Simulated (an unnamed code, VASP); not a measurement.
Two plane-wave programs on NaCaI3

Contents of POSCAR:

```
NaCaI3
1.0
    6.1258977403      0.0000000000      0.0000000000
    0.0000000000      6.1258977403      0.0000000000
    0.0000000000      0.0000000000      6.1258977403
Na Ca I
1 1 3
Direct
    0.0000000000      0.0000000000      0.0000000000
    0.5000000000      0.5000000000      0.5000000000
    0.5000000000      0.5000000000      0.0000000000
    0.5000000000      0.0000000000      0.5000000000
    0.0000000000      0.5000000000      0.5000000000
```

Contents of INCAR.step1:

```
PREC = Accurate ; ENCUT = 520
ISMEAR = 0 ; SIGMA = 0.01
LREAL = F ; LASPH = T
NELM = 100 ; NBANDS = 27
GGA = PE ; ALGO = Normal
EDIFF = 1E-4 ; LWAVE = T
LCHARG = F
```

INCAR.step2

```
PREC = Accurate ; ENCUT = 520
EDIFF = 1E-6 ; ISMEAR = 0
SIGMA = 0.01 ; LREAL = F
LASPH = T ; NELM = 100
ALGO = Normal ; ISIF = 2
LWAVE = F ; LCHARG = F
METAGGA = R2SCAN ; LMIXTAU = T
NBANDS = 27 ; ISTART = 1
```

The input KPOINTS:

```
Automatic mesh
0
Gamma
  4 4 4
```

Input for the unnamed code:

```yaml
crystal:
  lattice:
    - [6.1258977403, 0.0, 0.0]
    - [0.0, 6.1258977403, 0.0]
    - [0.0, 0.0, 6.1258977403]
  atoms:
    - { symbol: Na, position: [0.0, 0.0, 0.0] }
    - { symbol: Ca, position: [0.5, 0.5, 0.5] }
    - { symbol: I, position: [0.5, 0.5, 0.0] }
    - { symbol: I, position: [0.5, 0.0, 0.5] }
    - { symbol: I, position: [0.0, 0.5, 0.5] }
kpoints:
  mp_grid: { grid: [4, 4, 4] }
hamiltonian:
  xc: r2scan
scf:
  occupations: { method: fixed }
  n_extra_bands: 5
output:
  forces: true
  stress: true
  eigenvalues: true
```

Alike in both runs: task single point; functional r2SCAN; k mesh 4 × 4 × 4; no spin polarisation.

```csv
,VASP,unnamed code
version,VASP 6.6.1,unnamed code
potentials or method,"VASP PAW PBE potentials, release 64 (Na_pv, Ca_sv, I)","plane waves, PAW"
plane-wave cutoff (eV),520,500
occupations,"gaussian, width 0.01 eV",fixed
valence electrons in the cell,38,70
```

VASP gave:

- gap on the k mesh at the Fermi level (eV): 3.07
- pressure (GPa): 0.0

Question: Estimate the unnamed code's values.

Answer: gap on the k mesh at the Fermi level (eV): 3.08; pressure (GPa): 0.0.

VASP's potentials were made for PBE, not for r2SCAN. VASP's potentials hold 38 valence electrons a cell and the unnamed code's 70, so a difference there can come from the potentials and not from the codes.

Spin-orbit coupling is off throughout.

Time and hardware:

- unnamed code: 5.6 s of wall time on 2 threads of an Arm Neoverse V2, started by `dft run input.yaml --threads 2 --pin off --max-ram 3686MiB --backend cpu --events-out ev --progress --plain --runs-dir out`.

Each run was timed once on a host shared with other jobs, which can slow it. A time includes anything else that the run computed. The unnamed code was a development build. These times show the scale of the cost.
